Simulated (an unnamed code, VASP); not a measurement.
**Two plane-wave programs on TiAl**

```xyz
2
Lattice="2.8478 0.0000 0.0000 -1.4239 2.4663 0.0000 0.0000 0.0000 4.6199" Properties=species:S:1:pos:R:3 pbc="T T T"
Ti    0.0000    0.0000    0.0875
Al    0.0000    1.6442    2.3100
```

Change from the starting cell: all Ti atoms moved +0.087 Å, as atom 1 along Cartesian [0 0 1].

Alike in both runs: task single point; functional PBEsol; k mesh 24 × 24 × 14; occupations gaussian, width 0.15 eV; no spin polarisation.

|  | VASP | unnamed code |
| --- | --- | --- |
| version | VASP 6.6.1 | unnamed code |
| potentials or method | VASP PAW PBE potentials, release 64 (Ti_sv, Al) | scalar-relativistic, plane waves, PAW |
| plane-wave cutoff (eV) | 500 | 420 |
| valence electrons in the cell | 15 | 15 |

```tsv
	VASP	unnamed code	unnamed code less VASP
gap on the k mesh at the Fermi level (eV)	none	none	-
pressure (GPa)	0.4	0.4	+0.01
traceless stress, the component that is largest in VASP (GPa)	0.20	0.13	-0.072
rms of the force components (eV/Å)	0.378	0.377	-0.0010
```

VASP's potentials were made for PBE, not for PBEsol. Atom by atom the forces differ by 0.001 eV/Å (rms over components). A gap of «none» marks a metal or a gap that the smearing closes.

How long it took:

|  | VASP | unnamed code |
| --- | --- | --- |
| wall time | not given | 21 s |
| run on | 1 core | 1 thread |
| processor | virtual AMD Turin | Arm Neoverse V2 |
| launch command | `mpirun -np 1 vasp_std > vasp.out` | `dft run input.yaml --threads 1 --pin off --max-ram 2560MiB --backend cpu --events-out ev --progress --plain --runs-dir out` |

Each time is that of a single run on a host shared with other jobs, which can slow it. A run may also have computed things that aren't shown. The unnamed code was a development build.
